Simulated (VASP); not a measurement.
A run of VASP 6.6.1:

INCAR

```
SYSTEM = AlAs
PREC = Accurate
ENCUT = 400
EDIFF = 1E-8
ISMEAR = -1
SIGMA = 0.05
LREAL = .FALSE.
LASPH = .TRUE.
NELM = 120
ALGO = Normal
ISIF = 2
LWAVE = .FALSE.
LCHARG = .FALSE.
GGA = PS
LEFG = .TRUE.
NBANDS = 11
GGA_COMPAT = .FALSE.
```

The input KPOINTS:

```
regular mesh
0
G
  11 11 11
  0 0 0
```

Contents of POSCAR:

```
AlAs
1.0
    0.0000000000      2.8676463766      2.8676463766
    2.8676463766      0.0000000000      2.8676463766
    2.8676463766      2.8676463766      0.0000000000
Al As
1 1
Direct
    0.0000000000      0.0000000000      0.0000000000
    0.7500000000      0.7500000000      0.7500000000
```

Potentials or basis: VASP PAW PBE potentials, release 64 (Al, As).

Launch:

```bash
$ cat potpaw_PBE.64/Al/POTCAR potpaw_PBE.64/As/POTCAR > POTCAR
$ mpirun -np 1 vasp_std > vasp.out
```

Hardware: 1 thread of AMD EPYC 7R43 64-Core Processor (Zen 3), on a shared host.

Q: Estimate the wall time of this run.

A: Run time: 19 s on 1 thread of AMD EPYC 7R43 64-Core Processor (Zen 3) (shared host), peak memory 0.13 GiB. Counts: scf iterations 14, k points 56.
